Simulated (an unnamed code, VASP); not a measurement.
One calculation of GaS3, two programs

Contents of INCAR:

```
PREC = Accurate ; ENCUT = 600
EDIFF = 1E-7 ; ISMEAR = 0
SIGMA = 0.1 ; LREAL = F
LASPH = T ; NELM = 80
ALGO = Normal ; ISIF = 3
LWAVE = F ; LCHARG = F
GGA = PE ; IBRION = 2
NSW = 90 ; EDIFFG = -0.04
```

File KPOINTS:

```
Automatic mesh
0
Gamma
  4 4 4
```

File POSCAR:

```
GaS3
1.0
    4.9143349300      0.0000000000      0.0000000000
    0.0000000000      4.9143349300      0.0000000000
    0.0000000000      0.0000000000      4.9143349300
Ga S
1 3
Direct
    0.0000000000      0.0000000000      0.0000000000
    0.5000000000      0.5000000000      0.0000000000
    0.5000000000      0.0000000000      0.5000000000
    0.0000000000      0.5000000000      0.5000000000
```

Input for the unnamed code:

```yaml
crystal:
  lattice:
    - [4.91433493, 0.0, 0.0]
    - [0.0, 4.91433493, 0.0]
    - [0.0, 0.0, 4.91433493]
  atoms:
    - { symbol: Ga, position: [0.0, 0.0, 0.0] }
    - { symbol: S, position: [0.5, 0.5, 0.0] }
    - { symbol: S, position: [0.5, 0.0, 0.5] }
    - { symbol: S, position: [0.0, 0.5, 0.5] }
basis:
  ecutwfc: 420
kpoints:
  mp_grid: { grid: [4, 4, 4] }
hamiltonian:
  xc: pbe
scf:
  occupations: { method: gaussian, width: 0.1 }
  lower_state_search: "off"
output:
  forces: true
  stress: true
  eigenvalues: true
relax:
  adjacent_minimum: "off"
  f_tol: 0.04
  max_steps: 70
  cell: { stress_tol: 0.4 }
```

Change from the starting cell: species swapped into the MgZr3 type (Pm-3m, No. 221).

Alike in both runs: task relaxation of cell and atoms; functional PBE; k mesh 4 × 4 × 4; occupations gaussian, width 0.1 eV; no spin polarisation.

|  | VASP | unnamed code |
| --- | --- | --- |
| version | VASP 6.6.1 | unnamed code |
| potentials or method | VASP PAW PBE potentials, release 64 (Ga_d, S), cutoff 600 eV | scalar-relativistic, plane waves, PAW |
| valence electrons in the cell | 31 | 31 |

The unnamed code gave:

| Quantity | Value |
| --- | --- |
| gap on the k mesh at the Fermi level, each at its own relaxed structure (eV) | none |
| relaxed volume (Å³/atom) | 17.36 |
| relaxed cell length with the largest relative difference (Å) | 4.110 |

Task: What did VASP give for the same quantities?

Result: gap on the k mesh at the Fermi level, each at its own relaxed structure (eV): none; relaxed volume (Å³/atom): 17.28; relaxed cell length with the largest relative difference (Å): 4.104.

A gap of «none» marks a metal or a gap that the smearing closes.

Noted on VASP's run: the volume moved by over 15 %.

Cost of the runs:

|  | unnamed code | VASP |
| --- | --- | --- |
| wall time | 6.6 s | not given |
| run on | 1 thread | 1 core |
| processor | Intel Xeon 6975P-C (Granite Rapids) | Intel Xeon 6975P-C (Granite Rapids) |
| launch command | `dft run input.yaml --threads 1 --pin off --max-ram 2560MiB --backend cpu --events-out ev --progress --plain --runs-dir out` | `mpirun -np 1 vasp_std > vasp.out` |

Each run was timed once on a shared host, so it is rough. The unnamed code's time covers its whole relaxation, of 7 steps. The unnamed code was a development build.
